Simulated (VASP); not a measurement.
A run of VASP 6.6.1:

INCAR

```
PREC     = Accurate       # precision mode
ENCUT    = 520            # plane-wave cutoff, eV
EDIFF    = 1E-6           # SCF threshold, eV
ISMEAR   = 0              # smearing method
SIGMA    = 0.03           # smearing width, eV
LREAL    = False          # projectors in reciprocal space
LASPH    = True           # aspherical terms in the spheres
NELM     = 100            # most SCF steps
ALGO     = Normal         # electronic algorithm
ISIF     = 2              # what is computed and relaxed
LWAVE    = False          # write WAVECAR
LCHARG   = False          # write CHGCAR
LDIPOL   = True         
IDIPOL   = 3            
DIPOL    = 0.5 0.5 0.500
GGA      = PE             # functional
NBANDS   = 66             # bands
```

File KPOINTS:

```
regular mesh
0
Gamma
  6 4 1
```

File POSCAR:

```
CdSe
1.0
    4.3133514000      0.0000000000      0.0000000000
    0.0000000000      6.1000000000      0.0000000000
    0.0000000000      0.0000000000     24.7834000000
Cd Se
6 6
Direct
    0.0000000000      0.0522670790      0.2975398199
    0.5000000000      0.4796291817      0.3590657855
    0.0000000000     -0.0161771511      0.4591063537
    0.5000000000      0.4838224229      0.5408935935
    0.0000000000     -0.0203715589      0.6409338286
    0.5000000000      0.5522678147      0.7024601067
    0.5000000000      0.2573162120      0.2672996580
    0.0000000000      0.7360798585      0.3688482457
    0.5000000000      0.2408849601      0.4520055840
    0.0000000000      0.7408845227      0.5479945226
    0.5000000000      0.2360798497      0.6311520461
    0.0000000000      0.7573168087      0.7327004556
```

Potentials or basis: VASP PAW PBE potentials, release 64 (Cd, Se).

Run with:

```sh
$ cat potpaw_PBE.64/Cd/POTCAR potpaw_PBE.64/Se/POTCAR > POTCAR
$ mpirun -np 1 vasp_std > vasp.out
```

Hardware: 1 thread of AMD EPYC 7R43 64-Core Processor (Zen 3), on a shared host.

**Question.** How long does it take, and how much memory?

**Answer.** It took 14 min on 1 thread of AMD EPYC 7R43 64-Core Processor (Zen 3) (shared host), peak memory 0.77 GiB. Counts: scf iterations 19, k points 12.
